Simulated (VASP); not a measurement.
AlN:

```
CELL_PARAMETERS angstrom
0.00000 2.18488 2.18488
2.18488 0.00000 2.18488
2.18488 2.18488 0.00000
ATOMIC_POSITIONS crystal
Al 0.00000 0.00000 0.00000
N 0.25000 0.25000 0.25000
```

Program: VASP 6.6.1. Alike in all runs: task single point; no spin polarisation; cell as given; smearing gaussian 0.01 eV.

Q: Order these runs on this cell by their pressure, lowest first.
A. level PBE; potentials or basis VASP PAW PBE potentials, release 64 (Al, N); k mesh 12 × 12 × 12; cutoff (eV) 600
B. level LDA; potentials or basis VASP PAW LDA potentials, release 64 (Al, N); k mesh 6 × 6 × 6; cutoff (eV) 600
C. level HSE06; potentials or basis VASP PAW PBE potentials, release 64 (Al, N); k mesh 6 × 6 × 6; cutoff (eV) 520; grid for exact exchange (PRECFOCK) Normal; share of exact exchange 0.25; screening parameter 0.2079 1/Å

A: B (-3.4 GPa), C (-0.8 GPa), A (4.2 GPa).

Caveats: the structure was generated, so it needn't be the stable form of AlN; the cell stands under pressure (at least some runs); the cell stands under tension (at least some runs); the PAW data sets were made with another functional, which shifts forces and pressure a little (at least some runs).

Wall-clock times with 2 atoms in the input: LDA single point, 4.3 s on one MPI rank of Intel Xeon (Emerald Rapids); PBE single point, 8.1 s on one MPI rank of Intel Xeon 8481C; HSE06 single point, 5.2 min on one MPI rank of Intel Xeon 8481C. Launch command: `mpirun -np 1 vasp_std > vasp.out`. This isn't a like-for-like benchmark. The hosts were shared with other jobs, which can slow a run.
